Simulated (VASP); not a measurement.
# BaBr (Fm-3m) in VASP: single point with PBE

Aim: the single point of BaBr with PBE.

Program: VASP 6.6.1. These are calculated values, not measurements. Logs are shortened: lines on timing, memory, paths and dates and some standing lists are left out, and cuts for length are marked.

### Step 1. The cell of the first run

Symmetry: Fm-3m, No. 225, cubic system. The conventional cell has a = 6.424 Å, b = 6.424 Å, c = 6.424 Å, α = 90.00°, β = 90.00°, γ = 90.00°. Within 4.2 Å of Ba (site symmetry m-3m) lie 6 Br at 3.21 Å. Br (site symmetry m-3m) has 6 Ba at 3.21 Å within 4.2 Å.

### Step 2. Single point, PBE

File INCAR:

```
  PREC = Accurate
  ENCUT = 500
  EDIFF = 1E-6
  ISMEAR = 1
  SIGMA = 0.0243
  LREAL = F
  LASPH = T
  NELM = 120
  ALGO = Normal
  ISIF = 2
  LWAVE = F
  LCHARG = F
  GGA = PE
  NBANDS = 16
  GGA_COMPAT = F
```

File KPOINTS:

```
Automatic mesh
0
Gamma
  9 9 9
```

File POSCAR:

```
BaBr
1.0
    0.0000000000      3.2121380000      3.2121380000
    3.2121380000      0.0000000000      3.2121380000
    3.2121380000      3.2121380000      0.0000000000
Ba Br
1 1
Direct
    0.0000000000      0.0000000000      0.0000000000
    0.5000000000      0.5000000000      0.5000000000
```

Potentials or basis: VASP PAW PBE potentials, release 64 (Ba_sv, Br).

The run is started by

```bash
$ cat potpaw_PBE.64/Ba_sv/POTCAR potpaw_PBE.64/Br/POTCAR > POTCAR
$ mpirun -np 1 vasp_std > vasp.out
```

OUTCAR:

```text
PREC = Accurate
   ENCUT = 500
   EDIFF = 1E-6
   ISMEAR = 1
   LREAL = F
   LASPH = T
   NELM = 120
   ISIF = 2
   GGA = PE

 ion  position               nearest neighbor table
   1  0.000  0.000  0.000-   2 3.21   2 3.21   2 3.21   2 3.21   2 3.21   2 3.21
   2  0.500  0.500  0.500-   1 3.21   1 3.21   1 3.21   1 3.21   1 3.21   1 3.21

  LATTYP: Found a face centered cubic cell.
 ALAT       =     6.4242760000

  Lattice vectors:

 A1 = (   0.0000000000,   3.2121380000,   3.2121380000)
 A2 = (   3.2121380000,   0.0000000000,   3.2121380000)
 A3 = (   3.2121380000,   3.2121380000,   0.0000000000)

Analysis of symmetry for initial positions (statically):
=====================================================================
 Subroutine PRICEL returns:
 Original cell was already a primitive cell.

 Routine SETGRP: Setting up the symmetry group for a
 face centered cubic supercell.

 Subroutine GETGRP returns: Found 48 space group operations
 (whereof 48 operations were pure point group operations)
 out of a pool of 48 trial point group operations.

The static configuration has the point symmetry O_h .

Analysis of symmetry for dynamics (positions and initial velocities):
=====================================================================
 Subroutine PRICEL returns:
 Original cell was already a primitive cell.

 Routine SETGRP: Setting up the symmetry group for a
 face centered cubic supercell.

 Subroutine GETGRP returns: Found 48 space group operations
 (whereof 48 operations were pure point group operations)
 out of a pool of 48 trial point group operations.

The dynamic configuration has the point symmetry O_h .

 Subroutine INISYM returns: Found 48 space group operations
 (whereof 48 operations are pure point group operations),
 and found     1 'primitive' translations

----------------------------------------------------------------------------------------

                                     Primitive cell

  volume of cell :      66.2846

  direct lattice vectors                    reciprocal lattice vectors
     0.000000000  3.212138000  3.212138000    -0.155659564  0.155659564  0.155659564
     3.212138000  0.000000000  3.212138000     0.155659564 -0.155659564  0.155659564
     3.212138000  3.212138000  0.000000000     0.155659564  0.155659564 -0.155659564

  length of vectors
     4.542649124  4.542649124  4.542649124     0.269610273  0.269610273  0.269610273

  position of ions in fractional coordinates (direct lattice)
     0.000000000  0.000000000  0.000000000
     0.500000000  0.500000000  0.500000000
[... 73 lines left out ...]
   LSORBIT =      F    spin-orbit coupling
   LASPH  =      T    aspherical Exc in radial PAW
   ENCUT  =  500.0 eV  36.75 Ry    6.06 a.u.   8.28  8.28  8.28*2*pi/ulx,y,z
   NELM   =    120;   NELMIN=  2; NELMDL= -5     # of ELM steps
   EDIFF  = 0.1E-05   stopping-criterion for ELM
   LREAL  =      F    real-space projection
   EDIFFG = 0.1E-04   stopping-criterion for IOM
   NSW    =      0    number of steps for IOM
   IBRION =     -1    ionic relax: 0-MD 1-quasi-New 2-CG
   NFREE  =      0    steps in history (QN), initial steepest desc. (CG)
   ISIF   =      2    stress and relaxation
   ISYM   =      2    0-nonsym 1-usesym 2-fastsym
   POTIM  = 0.5000    time-step for ionic-motion
   TEBEG  =    0.0;   TEEND  =   0.0 temperature during run
   PSTRESS=    0.0 pullay stress
   NELECT =      17.0000    total number of electrons
   NUPDOWN=      -1.0000    fix difference up-down
   EMIN   =  10.00;   EMAX   =-10.00  energy-range for DOS
   EFERMI =   0.00;   METHOD = LEGACY
   ISMEAR =     1;   SIGMA  =   0.02  broadening in eV -4-tet -1-fermi 0-gaus
   EFERMI_NEDOS =   21; number of points for ismear=-14 and -15
   IALGO  =     38    algorithm
   IMIX   =      4    mixing-type and parameters
     AMIX     =   0.40;   BMIX     =  1.00
     AMIX_MAG =   1.60;   BMIX_MAG =  1.00
  volume/ion in A,a.u.               =      33.14       223.66
  Fermi-wavevector in a.u.,A,eV,Ry     =   1.040128  1.965558 14.719695  1.081867
  Thomas-Fermi vector in A             =   2.174690
   LORBIT       =      0    0 simple, 1 ext, 2 COOP (PROOUT), +10 PAW based schemes
   GGA     = PE    functional components
   LHFCALC =     F    Hartree Fock is set to
   AEXX    =    0.0000 exact exchange contribution
   IVDW    =     0    specifies the selected vdW correction
   LEPSILON=     F    determine dielectric tensor
   LRPA    =     F    only Hartree local field effects (RPA)
 non-spin polarized calculation
 Methfessel and Paxton  Order N= 1 SIGMA  =   0.02
  energy-cutoff  :      500.00
  volume of cell :       66.28
 maximum number of plane-waves:      1705
 NGX is ok and might be reduce to    36

 number of electron      17.0000002 magnetization

 Free energy of the ion-electron system (eV)
  ---------------------------------------------------
  ext. energy  EPLUGINS =         0.00000000
  ---------------------------------------------------
  free energy    TOTEN  =        -6.55471845 eV

  energy without entropy =       -6.55496602  energy(sigma->0) =       -6.55480097

 E-fermi :   4.9898     XC(G=0):  -8.9510

 val. band max:        4.9572845074   @ k =   0.4444   0.2222   0.1111
 cond. band min:       5.0108702307   @ k =   0.3333   0.1111   0.0000
 fundamental gap:      0.0535857234
 Fermi energy:         4.9898352008

 k-point     1 :       0.0000    0.0000    0.0000
  band No.  band energies     occupation
      1     -24.2460      2.00000
      2     -12.8565      2.00000
      3      -9.3794      2.00000
      4      -9.3794      2.00000
      5      -9.3794      2.00000
      6      -0.4582      2.00000
[... 433 lines left out ...]
      3      -9.8678      2.00000
      4      -9.5880      2.00000
      5      -9.5880      2.00000
      6      -0.7796      2.00000
[... 8 lines left out ...]
     15       9.5199      0.00000
     16      12.7121      0.00000

 [... further k-points ...]
[... 5 lines left out ...]
  --------------------------------------------------------------------------------------
  -------------------------------------------------------------------------------------
  Total        1.5313283      1.5313283      1.5313283     -0.0000000     -0.0000000     -0.0000000
  in kB       37.0140238     37.0140238     37.0140238     -0.0000000     -0.0000000     -0.0000000
  external PRESSURE =      37.0140238 kB  Pullay stress =       0.0000000 kB

 VOLUME and BASIS-vectors are now :
 -----------------------------------------------------------------------------
  energy-cutoff  :      500.00
  volume of cell :       66.28
      direct lattice vectors                 reciprocal lattice vectors
     0.000000000  3.212138000  3.212138000    -0.155659564  0.155659564  0.155659564
     3.212138000  0.000000000  3.212138000     0.155659564 -0.155659564  0.155659564
     3.212138000  3.212138000  0.000000000     0.155659564  0.155659564 -0.155659564

 POSITION                                       TOTAL-FORCE (eV/Angst)
 -----------------------------------------------------------------------------------
      0.00000      0.00000      0.00000        -0.000000     -0.000000     -0.000000
      3.21214      3.21214      3.21214         0.000000      0.000000      0.000000
 -----------------------------------------------------------------------------------
    total drift:                                0.000000      0.000000      0.000000

  FREE ENERGIE OF THE ION-ELECTRON SYSTEM (eV)
  ---------------------------------------------------
  free  energy   TOTEN  =        -6.5547184519 eV

  energy  without entropy=       -6.5549660181  energy(sigma->0) =       -6.55480097
```

OSZICAR:

```text
N       E                     dE             d eps       ncg     rms          rms(c)
DAV:   1     0.918193251286E+02    0.91819E+02   -0.68536E+03  1120   0.867E+02
DAV:   2    -0.164072319617E+01   -0.93460E+02   -0.86950E+02  1568   0.169E+02
DAV:   3    -0.648835964886E+01   -0.48476E+01   -0.48170E+01  1528   0.406E+01
DAV:   4    -0.656029626719E+01   -0.71937E-01   -0.71927E-01  1416   0.488E+00
DAV:   5    -0.656188766649E+01   -0.15914E-02   -0.15914E-02  1496   0.563E-01    0.448E+00
DAV:   6    -0.655348500563E+01    0.84027E-02   -0.11575E-02  1416   0.847E-01    0.274E+00
DAV:   7    -0.655427042072E+01   -0.78542E-03   -0.27398E-02  1264   0.156E+00    0.107E-01
DAV:   8    -0.655458070396E+01   -0.31028E-03   -0.61883E-04  1576   0.189E-01    0.649E-02
DAV:   9    -0.655469816681E+01   -0.11746E-03   -0.14449E-04  1248   0.972E-02    0.175E-02
DAV:  10    -0.655471651411E+01   -0.18347E-04   -0.29410E-05  1448   0.416E-02    0.629E-03
DAV:  11    -0.655471831112E+01   -0.17970E-05   -0.38891E-06  1408   0.145E-02    0.210E-03
DAV:  12    -0.655471845191E+01   -0.14079E-06   -0.47488E-07   808   0.364E-03
   1 F= -.65547185E+01 E0= -.65548010E+01  d E =0.247566E-03
```

stdout:

```text
POSCAR found type information on POSCAR BaBr
 POSCAR found :  2 types and       2 ions
 scaLAPACK will be used
 LDA part: xc-table for (Slater+PW92), standard interpolation
 POSCAR, INCAR and KPOINTS ok, starting setup
 FFT: planning ... GRIDC
 FFT: planning ... GRID_SOFT
 FFT: planning ... GRID
 WAVECAR not read
 entering main loop
```

Wall time 27 s (1 thread of Intel Xeon 8481C, shared host); peak memory 0.22 GiB.

Results:

```yaml
Free_energy: -6.5547 eV
Pressure: 3.7 GPa
Band_gap_on_the_k_mesh: zero (an odd number of electrons rules out a gap without spin polarisation)
```

Caveat: the cell stands under pressure; spin-orbit coupling is left out, which moves the levels of the heavy elements; an odd number of electrons without spin polarisation forces a metal; a magnetic or distorted state may lie lower.

The gap in the log of VASP goes by the Fermi energy; the results here count the filled bands.